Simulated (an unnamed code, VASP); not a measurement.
One calculation of V, two programs

POSCAR

```
V
1.0
    0.0000000000      2.1724553168      4.4658429675
    1.4069362690      0.0000000000      4.4658429675
    1.4069362690      2.1724553168      0.0000000000
V
2
Direct
    0.1348218156      0.1348218156      0.8651781844
    0.8651781844      0.8651781844      0.1348218156
```

INCAR.step1

```
SYSTEM = V
PREC = Accurate ; ENCUT = 550
ISMEAR = 0 ; SIGMA = 0.1
LREAL = .FALSE. ; LASPH = .TRUE.
NELM = 120 ; GGA = PE
ALGO = Normal ; EDIFF = 1E-5
LWAVE = .TRUE. ; LCHARG = .FALSE.
GGA_COMPAT = .FALSE. ; IBRION = 2
ISIF = 3 ; EDIFFG = -0.005
NELMIN = 4 ; NSW = 100
```

The input INCAR.step2:

```
SYSTEM = V
PREC = Accurate ; ENCUT = 550
EDIFF = 1E-7 ; ISMEAR = 0
SIGMA = 0.1 ; LREAL = .FALSE.
LASPH = .TRUE. ; NELM = 120
ALGO = Normal ; ISIF = 3
LWAVE = .FALSE. ; LCHARG = .FALSE.
METAGGA = R2SCAN ; LMIXTAU = .TRUE.
IBRION = 2 ; NSW = 90
EDIFFG = -0.04 ; ISTART = 1
GGA_COMPAT = .FALSE. ; NELMIN = 4
```

KPOINTS

```
regular mesh
0
G
  8 8 8
  0 0 0
```

Input for the unnamed code:

```yaml
crystal:
  lattice:
    - [0.0, 2.1724553168, 4.4658429675]
    - [1.406936269, 0.0, 4.4658429675]
    - [1.406936269, 2.1724553168, 0.0]
  atoms:
    - { symbol: V, position: [0.1348218156, 0.1348218156, 0.8651781844] }
    - { symbol: V, position: [0.8651781844, 0.8651781844, 0.1348218156] }
basis:
  ecutwfc: 500
kpoints:
  mp_grid: { grid: [8, 8, 8] }
hamiltonian:
  xc: r2scan
scf:
  occupations: { method: gaussian, width: 0.1 }
  lower_state_search: "off"
output:
  forces: true
  stress: true
  eigenvalues: true
relax:
  adjacent_minimum: "off"
  f_tol: 0.04
  max_steps: 70
  cell: { stress_tol: 0.4 }
```

Alike in both runs: task relaxation of cell and atoms; functional r2SCAN; k mesh 8 × 8 × 8; occupations gaussian, width 0.1 eV; no spin polarisation.

|  | VASP | unnamed code |
| --- | --- | --- |
| version | VASP 6.6.1 | unnamed code |
| potentials or method | VASP PAW PBE potentials, release 64 (V_sv) | scalar-relativistic, plane waves, PAW |
| plane-wave cutoff (eV) | 550 | 500 |
| valence electrons in the cell | 26 | 26 |

|  | VASP | unnamed code | unnamed code less VASP |
| --- | --- | --- | --- |
| gap on the k mesh at the Fermi level, each at its own relaxed structure (eV) | none | none | - |
| relaxed volume (Å³/atom) | 13.70 | 13.65 | -0.058 |
| relaxed length of the cell vector where the two differ most in proportion (Å) | 4.702 | 4.684 | -0.0174 |

VASP's potentials were made for PBE, not for r2SCAN. A gap of «none» marks a metal or a gap that the smearing closes.
